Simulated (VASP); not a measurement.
# Al6N5 (a cell with a defect) in VASP: a series of runs

Runs on Al6N5 (a cell with a defect). Level: PBE. Tasks: single point.

Program: VASP 6.6.1. These are calculated values, not measurements. Logs are shortened: lines on timing, memory, paths and dates and some standing lists are left out, and cuts for length are marked.

## 1. The cell of the first run

The cell holds a defect, 11 atoms: a = 5.340 Å, b = 5.340 Å, c = 5.340 Å, α = 65.01°, β = 65.01°, γ = 65.01°.

## 2. Single point, PBE

File INCAR:

```
  PREC = Accurate
  ENCUT = 520
  EDIFF = 1E-6
  ISMEAR = 0
  SIGMA = 0.05
  LREAL = False
  LASPH = True
  NELM = 100
  ALGO = Normal
  ISIF = 2
  LWAVE = False
  LCHARG = True
  GGA = PE
  LELF = True
  LVHAR = True
  NBANDS = 32
  NELECT = 40.0
```

File KPOINTS:

```
regular mesh
0
Gamma
  6 6 6
```

File POSCAR:

```
Al6N5
1.0
    1.6567491603      2.8695737211     -4.1874629538
    1.6567491603     -2.8695737211     -4.1874629538
   -3.3134983206      0.0000000000     -4.1874629538
Al N
6 5
Direct
    0.7500000000      0.0833333333      0.4166666667
    0.4166666667      0.7500000000      0.0833333333
    0.0833333333      0.4166666667      0.7500000000
    0.9166666667      0.5833333333      0.2500000000
    0.5833333333      0.2500000000      0.9166666667
    0.2500000000      0.9166666667      0.5833333333
    0.5833333333      0.9166666667      0.2500000000
    0.2500000000      0.5833333333      0.9166666667
    0.7500000000      0.4166666667      0.0833333333
    0.5185091479      0.0759768978      0.6334446478
    0.0833333333      0.7500000000      0.4166666667
```

Potentials or basis: VASP PAW PBE potentials, release 64 (Al, N).

Launch:

```
cat potpaw_PBE.64/Al/POTCAR potpaw_PBE.64/N/POTCAR > POTCAR
mpirun -np 1 vasp_std > vasp.out
```

OUTCAR:

```text
PREC = Accurate
   ENCUT = 520
   EDIFF = 1E-6
   ISMEAR = 0
   LREAL = False
   LASPH = True
   NELM = 100
   ISIF = 2
   GGA = PE
   NELECT = 40.0

 ion  position               nearest neighbor table
   1  0.750  0.083  0.417-  10 1.29  11 1.91   9 1.91   7 2.09   6 2.84   6 2.84   5 2.84   5 2.84
                             4 2.84   4 2.84   2 3.31   3 3.31   3 3.31   2 3.31   2 3.31   3 3.31
   2  0.417  0.750  0.083-   9 1.91  11 1.91   7 2.09   8 2.09  10 2.29   5 2.84   5 2.84   6 2.84
                             6 2.84   4 2.84   4 2.84   1 3.31   3 3.31   3 3.31   1 3.31   1 3.31
   3  0.083  0.417  0.750-   9 1.91  11 1.91   8 2.09  10 2.29   4 2.84   4 2.84   6 2.84   5 2.84
                             6 2.84   5 2.84   2 3.31   1 3.31   1 3.31   2 3.31   2 3.31   1 3.31
   4  0.917  0.583  0.250-   8 1.91   7 1.91   9 2.09  11 2.09   3 2.84   3 2.84   2 2.84   1 2.84
                             1 2.84   2 2.84   6 3.31   5 3.31   6 3.31   5 3.31   5 3.31   6 3.31
   5  0.583  0.250  0.917-   7 1.91   8 1.91   9 2.09  10 2.27   2 2.84   2 2.84   1 2.84   1 2.84
                             3 2.84   3 2.84   6 3.31   4 3.31   4 3.31   6 3.31   6 3.31   4 3.31
   6  0.250  0.917  0.583-   7 1.91   8 1.91  11 2.09  10 2.10   1 2.84   1 2.84   2 2.84   2 2.84
                             3 2.84   3 2.84   5 3.31   4 3.31   4 3.31   5 3.31   5 3.31   4 3.31
   7  0.583  0.917  0.250-   5 1.91   6 1.91   4 1.91   2 2.09   1 2.09
   8  0.250  0.583  0.917-   4 1.91   5 1.91   6 1.91   3 2.09   2 2.09
   9  0.750  0.417  0.083-   3 1.91   2 1.91   1 1.91   4 2.09   5 2.09
  10  0.519  0.076  0.633-   1 1.29   6 2.10   5 2.27   2 2.29   3 2.29
  11  0.083  0.750  0.417-   3 1.91   1 1.91   2 1.91   4 2.09   6 2.09

  LATTYP: Found a trigonal (rhomboedric) cell.
 ALAT       =     5.3398611509
 COS(alpha) =     0.4224297173

  Lattice vectors:

 A1 = (   1.6567491603,   2.8695737211,  -4.1874629538)
 A2 = (   1.6567491603,  -2.8695737211,  -4.1874629538)
 A3 = (  -3.3134983206,   0.0000000000,  -4.1874629538)

Analysis of symmetry for initial positions (statically):
=====================================================================
 Subroutine PRICEL returns:
 Original cell was already a primitive cell.

 Routine SETGRP: Setting up the symmetry group for a
 trigonal (rhombohedral) supercell.

 Subroutine GETGRP returns: Found  1 space group operations
 (whereof  1 operations were pure point group operations)
 out of a pool of 12 trial point group operations.

The static configuration has the point symmetry C_1 .

Analysis of symmetry for dynamics (positions and initial velocities):
=====================================================================
 Subroutine PRICEL returns:
 Original cell was already a primitive cell.

 Routine SETGRP: Setting up the symmetry group for a
 trigonal (rhombohedral) supercell.

 Subroutine GETGRP returns: Found  1 space group operations
 (whereof  1 operations were pure point group operations)
 out of a pool of 12 trial point group operations.

The dynamic configuration has the point symmetry C_1 .

 Subroutine INISYM returns: Found  1 space group operations
 (whereof  1 operations are pure point group operations),
 and found     1 'primitive' translations

----------------------------------------------------------------------------------------

                                     Primitive cell

  volume of cell :     119.4473

  direct lattice vectors                    reciprocal lattice vectors
     1.656749160  2.869573721 -4.187462954     0.100598612  0.174241908 -0.079602694
     1.656749160 -2.869573721 -4.187462954     0.100598612 -0.174241908 -0.079602694
    -3.313498321  0.000000000 -4.187462954    -0.201197225  0.000000000 -0.079602694

  length of vectors
     5.339861151  5.339861151  5.339861151     0.216372161  0.216372161  0.216372161

  position of ions in fractional coordinates (direct lattice)
     0.750000000  0.083333333  0.416666667
     0.416666667  0.750000000  0.083333333
     0.083333333  0.416666667  0.750000000
     0.916666667  0.583333333  0.250000000
     0.583333333  0.250000000  0.916666667
     0.250000000  0.916666667  0.583333333
     0.583333333  0.916666667  0.250000000
     0.250000000  0.583333333  0.916666667
     0.750000000  0.416666667  0.083333333
     0.518509148  0.075976898  0.633444648
     0.083333333  0.750000000  0.416666667

  ion indices of the primitive-cell ions
   primitive index   ion index
                 1           1
                 2           2
                 3           3
                 4           4
                 5           5
                 6           6
                 7           7
                 8           8
                 9           9
                10          10
                11          11

----------------------------------------------------------------------------------------

 KPOINTS: regular mesh

Automatic generation of k-mesh.
 Grid dimensions read from file:
 generate k-points for:    6    6    6

 Generating k-lattice:

  Cartesian coordinates                     Fractional coordinates (reciprocal lattice)
     0.016766435  0.029040318 -0.013267116     0.166666667 -0.000000000  0.000000000
     0.016766435 -0.029040318 -0.013267116    -0.000000000  0.166666667  0.000000000
    -0.033532871  0.000000000 -0.013267116     0.000000000  0.000000000  0.166666667

  Length of vectors
     0.036062027  0.036062027  0.036062027

  Shift w.r.t. Gamma in fractional coordinates (k-lattice)
     0.000000000  0.000000000  0.000000000

 Subroutine IBZKPT returns following result:
 ===========================================

 Found    112 irreducible k-points:

 Following reciprocal coordinates:
            Coordinates               Weight
  0.000000  0.000000  0.000000      1.000000
  0.166667  0.000000 -0.000000      2.000000
  0.000000  0.166667 -0.000000      2.000000
  0.000000  0.000000  0.166667      2.000000
  0.333333 -0.000000  0.000000      2.000000
 -0.000000  0.333333  0.000000      2.000000
[... 16 lines left out ...]
 -0.166667  0.500000  0.000000      2.000000
  0.166667  0.000000  0.500000      2.000000
 [... further k-points ...]
   k-points           NKPTS =    112   k-points in BZ     NKDIM =    112   number of bands    NBANDS=     32
   number of dos      NEDOS =    301   number of ions     NIONS =     11
   total plane-waves  NPLWV =  64000
   dimension x,y,z NGX =    40 NGY =   40 NGZ =   40
   dimension x,y,z NGXF=    80 NGYF=   80 NGZF=   80
   ions per type =               6   5
   NGX,Y,Z   is equivalent  to a cutoff of  12.45, 12.45, 12.45 a.u.
   NGXF,Y,Z  is equivalent  to a cutoff of  24.91, 24.91, 24.91 a.u.
 SYSTEM =  unknown system
   PREC   = accura    normal or accurate (medium, high low for compatibility)
   ISTART =      0    job   : 0-new  1-cont  2-samecut
   ICHARG =      2    charge: 1-file 2-atom 10-const
   ISPIN  =      1    spin polarized calculation?
   LNONCOLLINEAR =      F non collinear calculations
   LSORBIT =      F    spin-orbit coupling
   LASPH  =      T    aspherical Exc in radial PAW
   ENCUT  =  520.0 eV  38.22 Ry    6.18 a.u.   9.93  9.93  9.93*2*pi/ulx,y,z
   NELM   =    100;   NELMIN=  2; NELMDL= -5     # of ELM steps
   EDIFF  = 0.1E-05   stopping-criterion for ELM
   LREAL  =      F    real-space projection
   EDIFFG = 0.1E-04   stopping-criterion for IOM
   NSW    =      0    number of steps for IOM
   IBRION =     -1    ionic relax: 0-MD 1-quasi-New 2-CG
   NFREE  =      0    steps in history (QN), initial steepest desc. (CG)
   ISIF   =      2    stress and relaxation
   ISYM   =      2    0-nonsym 1-usesym 2-fastsym
   POTIM  = 0.5000    time-step for ionic-motion
   TEBEG  =    0.0;   TEEND  =   0.0 temperature during run
   PSTRESS=    0.0 pullay stress
   NELECT =      40.0000    total number of electrons
   NUPDOWN=      -1.0000    fix difference up-down
   EMIN   =  10.00;   EMAX   =-10.00  energy-range for DOS
   EFERMI =   0.00;   METHOD = LEGACY
   ISMEAR =     0;   SIGMA  =   0.05  broadening in eV -4-tet -1-fermi 0-gaus
   EFERMI_NEDOS =   21; number of points for ismear=-14 and -15
   IALGO  =     38    algorithm
   IMIX   =      4    mixing-type and parameters
     AMIX     =   0.40;   BMIX     =  1.00
     AMIX_MAG =   1.60;   BMIX_MAG =  1.00
  volume/ion in A,a.u.               =      10.86        73.28
  Fermi-wavevector in a.u.,A,eV,Ry     =   1.136849  2.148333 17.584512  1.292425
  Thomas-Fermi vector in A             =   2.273554
   LORBIT       =      0    0 simple, 1 ext, 2 COOP (PROOUT), +10 PAW based schemes
   GGA     = PE    functional components
   LHFCALC =     F    Hartree Fock is set to
   AEXX    =    0.0000 exact exchange contribution
   IVDW    =     0    specifies the selected vdW correction
   LEPSILON=     F    determine dielectric tensor
   LRPA    =     F    only Hartree local field effects (RPA)
 non-spin polarized calculation
 Gauss-broadening in eV      SIGMA  =   0.05
  energy-cutoff  :      520.00
  volume of cell :      119.45
 maximum number of plane-waves:      3244
   NGX = 19   NGY = 19   NGZ = 19

 number of electron      40.0000000 magnetization

 Free energy of the ion-electron system (eV)
  ---------------------------------------------------
  ext. energy  EPLUGINS =         0.00000000
  ---------------------------------------------------
  free energy    TOTEN  =       -89.14390086 eV

  energy without entropy =      -89.14300755  energy(sigma->0) =      -89.14345420

 E-fermi :   6.5191     XC(G=0): -10.4921

 val. band max:        6.4899157895   @ k =  -0.1667   0.1667   0.0000
 cond. band min:       6.5287178887   @ k =  -0.3333   0.1667  -0.1667
 fundamental gap:      0.0388020991
 Fermi energy:         6.5190905891

 k-point     1 :       0.0000    0.0000    0.0000
  band No.  band energies     occupation
      1      -8.9427      2.00000
      2      -6.9201      2.00000
      3      -6.7259      2.00000
      4      -6.3449      2.00000
      5      -6.0018      2.00000
      6       0.8644      2.00000
[... 829 lines left out ...]
     31      15.4528      0.00000
     32      16.1230      0.00000

 [... further k-points ...]

------------------------ aborting loop because EDIFF is reached ----------------------------------------

  FORCE on cell =-STRESS in cart. coord.  units (eV):
  Direction    XX          YY          ZZ          XY          YZ          ZX
  --------------------------------------------------------------------------------------
  -------------------------------------------------------------------------------------
  Total        5.4994014    -20.7524720    -34.8049973     21.9736676     -3.7841598     -3.2832344
  in kB       73.7648777   -278.3582166   -466.8483334    294.7384250    -50.7579034    -44.0388635
  external PRESSURE =    -223.8138907 kB  Pullay stress =       0.0000000 kB

 VOLUME and BASIS-vectors are now :
 -----------------------------------------------------------------------------
  energy-cutoff  :      520.00
  volume of cell :      119.45
      direct lattice vectors                 reciprocal lattice vectors
     1.656749160  2.869573721 -4.187462954     0.100598612  0.174241908 -0.079602694
     1.656749160 -2.869573721 -4.187462954     0.100598612 -0.174241908 -0.079602694
    -3.313498321  0.000000000 -4.187462954    -0.201197225  0.000000000 -0.079602694

 POSITION                                       TOTAL-FORCE (eV/Angst)
 -----------------------------------------------------------------------------------
     -0.00000      1.91305     -5.23433        34.087279     19.742947     -0.535863
      1.65675     -0.95652     -5.23433         0.611599      0.462433      0.372208
     -1.65675     -0.95652     -5.23433         0.813025      0.184456     -2.640277
      1.65675      0.95652     -7.32806         1.869916     -0.958138     -0.077077
     -1.65675      0.95652     -7.32806        -1.151619     -0.667723     -0.298650
      0.00000     -1.91305     -7.32806         0.173628      2.348373      0.421964
      1.65675     -0.95652     -7.32806         0.637386     -0.119981      1.943725
     -1.65675     -0.95652     -7.32806         0.094946      0.282307     -0.021529
      1.65675      0.95652     -5.23433         0.601733      1.257382     -0.018434
     -1.11400      1.26988     -5.14191       -37.763829    -22.441348      0.790577
     -0.00000     -1.91305     -5.23433         0.025935     -0.090707      0.063356
 -----------------------------------------------------------------------------------
    total drift:                                0.000033      0.000182      0.000203

  FREE ENERGIE OF THE ION-ELECTRON SYSTEM (eV)
  ---------------------------------------------------
  free  energy   TOTEN  =       -89.1439008557 eV

  energy  without entropy=      -89.1430075501  energy(sigma->0) =      -89.14345420
```

It took 3.7 min on 1 thread of AMD EPYC 9R45 (Zen 5), shared host; peak memory 0.41 GiB.

Results:

| Quantity | Value |
| --- | --- |
| Free energy | -89.1439 eV |
| Largest force | 43.936 eV/Å |

Forces on the atoms (eV/Å):
```
Al   34.087  19.743  -0.536
Al    0.612   0.462   0.372
Al    0.813   0.184  -2.640
Al    1.870  -0.958  -0.077
Al   -1.152  -0.668  -0.299
Al    0.174   2.348   0.422
N     0.637  -0.120   1.944
N     0.095   0.282  -0.022
N     0.602   1.257  -0.018
N   -37.764 -22.441   0.791
N     0.026  -0.091   0.063
```

Caveat: the cell carries a net charge on a neutralising background, which shifts energy and pressure; the cell differs from its parent crystal (atoms taken out, atom 10 moved 0.125 of the way to it and +0.525 Å across, host rigid); the cell is charged against a uniform background, so pressure and absolute levels hang on convention; atoms lie so close that the PAW spheres overlap strongly, which falsifies energies and pressures.

(Part 1 of 2 ends here.)
